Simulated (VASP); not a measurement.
# Re (P6_3/mmc) in VASP: a series of runs

Aim: see how the results for Re move with the level of theory and the settings. Levels: LDA, BLYP+D4, PBE. Tasks: single point, relaxation of cell and atoms.

Everything below comes from runs of VASP 6.6.1. Logs are shortened: lines on timing, memory, paths and dates and some standing lists are left out, and cuts for length are marked.

## 1. The cell of the first run

It takes space group P6_3/mmc (No. 194, hexagonal). The conventional cell has a = 2.737 Å, b = 2.737 Å, c = 4.417 Å, α = 90.00°, β = 90.00°, γ = 120.00°. Within 3.6 Å of Re (site symmetry -6m2) lie 12 Re at 2.72 to 2.74 Å.

## 2. Single point, LDA

File INCAR:

```
SYSTEM = Re
PREC = Accurate
ENCUT = 520
EDIFF = 1E-6
ISMEAR = -1
SIGMA = 0.05
LREAL = .FALSE.
LASPH = .TRUE.
NELM = 60
ALGO = Normal
ISIF = 2
LWAVE = .FALSE.
LCHARG = .FALSE.
NBANDS = 14
```

File KPOINTS:

```
Automatic mesh
0
G
  11 11 6
  0 0 0
```

File POSCAR:

```
Re
1.0
    2.7371337097      0.0000000000      0.0000000000
   -1.3685668548      2.3704273261      0.0000000000
    0.0000000000      0.0000000000      4.4169075312
Re
2
Direct
    0.6666666667      0.3333333333      0.7500000000
    0.3333333333      0.6666666667      0.2500000000
```

Potentials or basis: VASP PAW LDA potentials, release 64 (Re).

The run is started by

```sh
cat potpaw_LDA.64/Re/POTCAR > POTCAR
mpirun -np 1 vasp_std > vasp.out
```

OUTCAR:

```text
SYSTEM = Re
   PREC = Accurate
   ENCUT = 520
   EDIFF = 1E-6
   ISMEAR = -1
   LREAL = .FALSE.
   LASPH = .TRUE.
   NELM = 60
   ISIF = 2

 ion  position               nearest neighbor table
   1  0.667  0.333  0.750-   2 2.72   2 2.72   2 2.72   2 2.72   2 2.72   2 2.72
   2  0.333  0.667  0.250-   1 2.72   1 2.72   1 2.72   1 2.72   1 2.72   1 2.72

  LATTYP: Found a hexagonal cell.
 ALAT       =     2.7371337097
 C/A-ratio  =     1.6136981235

  Lattice vectors:

 A1 = (   2.7371337097,   0.0000000000,   0.0000000000)
 A2 = (  -1.3685668548,   2.3704273261,   0.0000000000)
 A3 = (   0.0000000000,   0.0000000000,   4.4169075312)

Analysis of symmetry for initial positions (statically):
=====================================================================
 Subroutine PRICEL returns:
 Original cell was already a primitive cell.

 Routine SETGRP: Setting up the symmetry group for a
 hexagonal supercell.

 Subroutine GETGRP returns: Found 24 space group operations
 (whereof 12 operations were pure point group operations)
 out of a pool of 24 trial point group operations.

The static configuration has the point symmetry D_3d.
 The point group associated with its full space group is D_6h.

Analysis of symmetry for dynamics (positions and initial velocities):
=====================================================================
 Subroutine PRICEL returns:
 Original cell was already a primitive cell.

 Routine SETGRP: Setting up the symmetry group for a
 hexagonal supercell.

 Subroutine GETGRP returns: Found 24 space group operations
 (whereof 12 operations were pure point group operations)
 out of a pool of 24 trial point group operations.

The dynamic configuration has the point symmetry D_3d.
 The point group associated with its full space group is D_6h.

 Subroutine INISYM returns: Found 24 space group operations
 (whereof 12 operations are pure point group operations),
 and found     1 'primitive' translations

----------------------------------------------------------------------------------------

                                     Primitive cell

  volume of cell :      28.6577

  direct lattice vectors                    reciprocal lattice vectors
     2.737133710  0.000000000  0.000000000     0.365345689  0.210932432  0.000000000
    -1.368566855  2.370427326  0.000000000     0.000000000  0.421864863  0.000000000
     0.000000000  0.000000000  4.416907531     0.000000000  0.000000000  0.226402747

  length of vectors
     2.737133710  2.737133710  4.416907531     0.421864863  0.421864863  0.226402747

  position of ions in fractional coordinates (direct lattice)
     0.666666667  0.333333333  0.750000000
     0.333333333  0.666666667  0.250000000

  ion indices of the primitive-cell ions
   primitive index   ion index
                 1           1
                 2           2

----------------------------------------------------------------------------------------

 KPOINTS: Automatic mesh

Automatic generation of k-mesh.
 Grid dimensions read from file:
 generate k-points for:   11   11    6

 Generating k-lattice:

  Cartesian coordinates                     Fractional coordinates (reciprocal lattice)
     0.033213244  0.019175676  0.000000000     0.090909091  0.000000000  0.000000000
     0.000000000  0.038351351  0.000000000     0.000000000  0.090909091  0.000000000
     0.000000000  0.000000000  0.037733791     0.000000000  0.000000000  0.166666667

  Length of vectors
     0.038351351  0.038351351  0.037733791

  Shift w.r.t. Gamma in fractional coordinates (k-lattice)
     0.000000000  0.000000000  0.000000000

 Subroutine IBZKPT returns following result:
 ===========================================

 Found     64 irreducible k-points:

 Following reciprocal coordinates:
            Coordinates               Weight
  0.000000  0.000000  0.000000      1.000000
  0.090909  0.000000  0.000000      6.000000
  0.181818  0.000000  0.000000      6.000000
  0.272727  0.000000  0.000000      6.000000
  0.363636 -0.000000  0.000000      6.000000
  0.454545  0.000000  0.000000      6.000000
[... 16 lines left out ...]
  0.090909  0.090909  0.166667     12.000000
  0.181818  0.090909  0.166667     24.000000
 [... further k-points ...]
   k-points           NKPTS =     64   k-points in BZ     NKDIM =     64   number of bands    NBANDS=     14
   number of dos      NEDOS =    301   number of ions     NIONS =      2
   total plane-waves  NPLWV =  14400
   dimension x,y,z NGX =    20 NGY =   20 NGZ =   36
   dimension x,y,z NGXF=    40 NGYF=   40 NGZF=   72
   ions per type =               2
   NGX,Y,Z   is equivalent  to a cutoff of  12.15, 12.15, 13.55 a.u.
   NGXF,Y,Z  is equivalent  to a cutoff of  24.29, 24.29, 27.10 a.u.
 SYSTEM =  Re
   PREC   = accura    normal or accurate (medium, high low for compatibility)
   ISTART =      0    job   : 0-new  1-cont  2-samecut
   ICHARG =      2    charge: 1-file 2-atom 10-const
   ISPIN  =      1    spin polarized calculation?
   LNONCOLLINEAR =      F non collinear calculations
   LSORBIT =      F    spin-orbit coupling
   LASPH  =      T    aspherical Exc in radial PAW
   ENCUT  =  520.0 eV  38.22 Ry    6.18 a.u.   5.09  5.09  8.21*2*pi/ulx,y,z
   NELM   =     60;   NELMIN=  2; NELMDL= -5     # of ELM steps
   EDIFF  = 0.1E-05   stopping-criterion for ELM
   LREAL  =      F    real-space projection
   EDIFFG = 0.1E-04   stopping-criterion for IOM
   NSW    =      0    number of steps for IOM
   IBRION =     -1    ionic relax: 0-MD 1-quasi-New 2-CG
   NFREE  =      0    steps in history (QN), initial steepest desc. (CG)
   ISIF   =      2    stress and relaxation
   ISYM   =      2    0-nonsym 1-usesym 2-fastsym
   POTIM  = 0.5000    time-step for ionic-motion
   TEBEG  =    0.0;   TEEND  =   0.0 temperature during run
   PSTRESS=    0.0 pullay stress
   NELECT =      14.0000    total number of electrons
   NUPDOWN=      -1.0000    fix difference up-down
   EMIN   =  10.00;   EMAX   =-10.00  energy-range for DOS
   EFERMI =   0.00;   METHOD = LEGACY
   ISMEAR =    -1;   SIGMA  =   0.05  broadening in eV -4-tet -1-fermi 0-gaus
   EFERMI_NEDOS =   21; number of points for ismear=-14 and -15
   IALGO  =     38    algorithm
   IMIX   =      4    mixing-type and parameters
     AMIX     =   0.40;   BMIX     =  1.00
     AMIX_MAG =   1.60;   BMIX_MAG =  1.00
  volume/ion in A,a.u.               =      14.33        96.70
  Fermi-wavevector in a.u.,A,eV,Ry     =   1.289349  2.436516 22.618612  1.662421
  Thomas-Fermi vector in A             =   2.421247
   LORBIT       =      0    0 simple, 1 ext, 2 COOP (PROOUT), +10 PAW based schemes
   GGA     = CA    functional components
   LHFCALC =     F    Hartree Fock is set to
   AEXX    =    0.0000 exact exchange contribution
   IVDW    =     0    specifies the selected vdW correction
   LEPSILON=     F    determine dielectric tensor
   LRPA    =     F    only Hartree local field effects (RPA)
 non-spin polarized calculation
  energy-cutoff  :      520.00
  volume of cell :       28.66
 maximum number of plane-waves:       784
   NGX = 11   NGY = 11   NGZ = 17

 number of electron      14.0000001 magnetization

 Free energy of the ion-electron system (eV)
  ---------------------------------------------------
  ext. energy  EPLUGINS =         0.00000000
  ---------------------------------------------------
  free energy    TOTEN  =       -27.53140589 eV

  energy without entropy =      -27.51895558  energy(sigma->0) =      -27.52518073

 E-fermi :   8.2045     XC(G=0): -13.9849

 val. band max:        8.1466090820   @ k =   0.1818   0.0000   0.1667
 cond. band min:       8.2162738996   @ k =   0.3636  -0.0000   0.3333
 fundamental gap:      0.0696648176
 Fermi energy:         8.2045181844

 k-point     1 :       0.0000    0.0000    0.0000
  band No.  band energies     occupation
      1      -1.7898      2.00000
      2       1.3807      2.00000
      3       6.5087      2.00000
      4       6.5087      2.00000
      5       6.5230      2.00000
      6       7.3835      2.00000
      7       7.3835      2.00000
      8       8.3421      0.11991
      9       8.3421      0.11991
     10       8.9985      0.00000
     11      11.6571      0.00000
     12      11.6571      0.00000
     13      18.5822      0.00000
     14      22.4281      0.00000

 k-point     2 :       0.0909    0.0000    0.0000
  band No.  band energies     occupation
      1      -1.4427      2.00000
      2       1.7033      2.00000
      3       5.8563      2.00000
      4       6.8299      2.00000
      5       7.0286      2.00000
      6       7.1929      2.00000
      7       7.5837      1.99999
      8       7.6874      1.99994
      9       8.0796      1.84809
     10       8.3689      0.07193
     11      11.8360      0.00000
     12      13.0641      0.00000
     13      18.5660      0.00000
     14      23.1976      0.00000

 k-point     3 :       0.1818    0.0000    0.0000
  band No.  band energies     occupation
      1      -0.4899      2.00000
      2       2.4599      2.00000
      3       5.1749      2.00000
      4       5.8790      2.00000
      5       6.5672      2.00000
      6       7.4980      2.00000
      7       7.7625      1.99971
      8       7.9061      1.99489
      9       7.9110      1.99437
     10       8.5623      0.00156
     11      12.1858      0.00000
     12      15.3646      0.00000
     13      18.3542      0.00000
     14      24.7931      0.00000
[... 324 lines left out ...]
 k-point    23 :       0.0909    0.0909    0.1667
  band No.  band energies     occupation
      1      -0.4830      2.00000
      2       2.3397      2.00000
      3       5.3415      2.00000
      4       5.6415      2.00000
      5       6.5310      2.00000
      6       7.0687      2.00000
      7       7.3273      2.00000
      8       7.8876      1.99647
      9       8.6663      0.00020
     10       8.6976      0.00010
     11      11.9440      0.00000
     12      13.8297      0.00000
     13      19.8655      0.00000
     14      23.9212      0.00000

 k-point    24 :       0.1818    0.0909    0.1667
  band No.  band energies     occupation
      1       0.5872      2.00000
      2       3.1334      2.00000
      3       4.5327      2.00000
      4       4.8479      2.00000
      5       6.1423      2.00000
      6       6.8688      2.00000
      7       7.5058      2.00000
      8       8.4711      0.00963
      9       9.2132      0.00000
     10       9.6189      0.00000
     11      12.0886      0.00000
     12      15.3020      0.00000
     13      19.7466      0.00000
     14      24.5508      0.00000

 [... further k-points ...]
[... 5 lines left out ...]
  --------------------------------------------------------------------------------------
  -------------------------------------------------------------------------------------
  Total        0.2836263      0.2836263      0.2511576      0.0000000      0.0000000      0.0000000
  in kB       15.8568189     15.8568189     14.0415780      0.0000000      0.0000000      0.0000000
  external PRESSURE =      15.2517386 kB  Pullay stress =       0.0000000 kB

 VOLUME and BASIS-vectors are now :
 -----------------------------------------------------------------------------
  energy-cutoff  :      520.00
  volume of cell :       28.66
      direct lattice vectors                 reciprocal lattice vectors
     2.737133710  0.000000000  0.000000000     0.365345689  0.210932432  0.000000000
    -1.368566855  2.370427326  0.000000000     0.000000000  0.421864863  0.000000000
     0.000000000  0.000000000  4.416907531     0.000000000  0.000000000  0.226402747

 POSITION                                       TOTAL-FORCE (eV/Angst)
 -----------------------------------------------------------------------------------
      1.36857      0.79014      3.31268        -0.000000      0.000000      0.000000
     -0.00000      1.58028      1.10423         0.000000     -0.000000      0.000000
 -----------------------------------------------------------------------------------
    total drift:                               -0.000000      0.000000     -0.000000

  FREE ENERGIE OF THE ION-ELECTRON SYSTEM (eV)
  ---------------------------------------------------
  free  energy   TOTEN  =       -27.5314058858 eV

  energy  without entropy=      -27.5189555761  energy(sigma->0) =      -27.52518073
```

It took 17 s on 1 thread of Intel Xeon Platinum 8488C (Sapphire Rapids), shared host; peak memory 0.14 GiB.

Results:

* Free energy: -27.5314 eV
* Pressure: 1.5 GPa
* Band gap on the k mesh: zero (bands 7 and 8 overlap by 3.35 eV)

Caveat: spin-orbit coupling is left out, which moves the levels of the heavy elements.

## 3. Single point, BLYP+D4

This run uses another cell than the first one, of 14.93 Å³/atom.

File INCAR:

```
PREC = Accurate
ENCUT = 520
EDIFF = 1E-6
ISMEAR = -1
SIGMA = 0.05
LREAL = False
LASPH = True
NELM = 80
ALGO = Normal
ISIF = 2
LWAVE = False
LCHARG = True
GGA = B5
ALDAX = 1.0
AGGAX = 1.0
AGGAC = 1.0
ALDAC = 0.0
IVDW = 13
VDW_S6 = 1.0
VDW_S8 = 2.34076671
VDW_A1 = 0.44488865
VDW_A2 = 4.0933009
LELF = True
LVHAR = True
NBANDS = 14
```

File KPOINTS:

```
Automatic mesh
0
Gamma
  11 11 6
```

File POSCAR:

```
Re
1.0
    2.7759638594      0.0000000000      0.0000000000
   -1.3879819297      2.4040552222      0.0000000000
    0.0000000000      0.0000000000      4.4730611720
Re
2
Direct
    0.6666666667      0.3333333333      0.7500000000
    0.3333333333      0.6666666667      0.2500000000
```

Potentials or basis: VASP PAW PBE potentials, release 64 (Re).

The run is started by

```sh
cat potpaw_PBE.64/Re/POTCAR > POTCAR
mpirun -np 1 vasp_std > vasp.out
```

Run time: 30 s. Hardware: 1 thread of Intel Xeon Platinum 8488C (Sapphire Rapids), shared host; peak memory 0.17 GiB.

Results (log left out):

```
Free energy                : -24.1110 eV
Pressure                   : 2.2 GPa
Band gap on the k mesh     : zero (bands 7 and 8 overlap by 3.28 eV)
Dispersion energy per atom : -1.321 eV
```

Stress tensor (GPa, compression positive):
```
2.24 0.00 0.00
0.00 2.24 0.00
0.00 0.00 2.11
```

Levels at points of the mesh, in eV from the Fermi level:
```csv
k point,band 5,band 6,band 7,band 8,band 9,band 10
"(0.00, 0.00, 0.00)",-1.59,-0.80,-0.80,0.09,0.09,0.91
"(0.00, 0.00, 0.50)",-1.74,-1.74,-1.74,-1.74,2.41,2.41
```

Caveat: the dispersion term is far too large for a dense solid, which distorts pressure and volume; the PAW data sets were made with another functional, which shifts forces and pressure a little; spin-orbit coupling is left out, which moves the levels of the heavy elements.

[end of part 1 of 2]

The gap in the log of VASP goes by the Fermi energy; the results here count the filled bands.